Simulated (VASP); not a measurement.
C:

```
C
1.0
     0.00000    1.78578    1.78578
     1.78578    0.00000    1.78578
     1.78578    1.78578    0.00000
C
2
Cartesian
  0.0000 0.0000 0.0000
  0.8929 0.8929 0.8929
```

Base run:

* Program: VASP 6.6.1
* Functional: PBEsol
* Potentials or basis: VASP PAW PBE potentials, release 64 (C)
* Cutoff: 520 eV
* k mesh: 13 × 13 × 13
* Occupations: fermi-dirac, width 0.05 eV
* Spin: no spin polarisation

Its results: band gap on the k mesh 4.00 eV, indirect (least direct gap 5.53 eV); pressure -5.5 GPa.

Problem. After a change of settings the same cell gave: band gap on the k mesh 4.33 eV, indirect (least direct gap 5.82 eV); pressure -3.7 GPa. Which change was it?
A. functional from PBEsol to PBE; further incar settings from ALGO = Normal; EDIFF = 1e-08; NBANDS = 11 to ALGO = Normal; EDIFF = 1e-06; NBANDS = 11
B. functional from PBEsol to r2SCAN; cutoff from 520 eV to 580 eV
C. functional from PBEsol to LDA; potentials or basis from VASP PAW PBE potentials, release 64 (C) to VASP PAW LDA potentials, release 64 (C)
D. potentials or basis from VASP PAW PBE potentials, release 64 (C) to VASP PAW PBE potentials, release 64 (C_h); cutoff from 520 eV to 910 eV

Solution. B.

r2SCAN gives the wider gap, since meta-GGAs in the generalised Kohn-Sham scheme recover part of the derivative discontinuity.

Caveats: the PAW data sets were made with another functional, which shifts forces and pressure a little.

Timing: 7 timed runs behind this (inputs of 2 atoms) needed 6.8 to 92 s of wall time each (median 13 s), on one MPI rank of various AMD EPYC and Intel Xeon processors. Of these: PBE single point, 6.8 s; PBEsol single point, 16 s; r2SCAN single point, 92 s. Launch command: `mpirun -np 1 vasp_std > vasp.out`. Each time covers all that its run computed. The hosts were shared with other jobs.
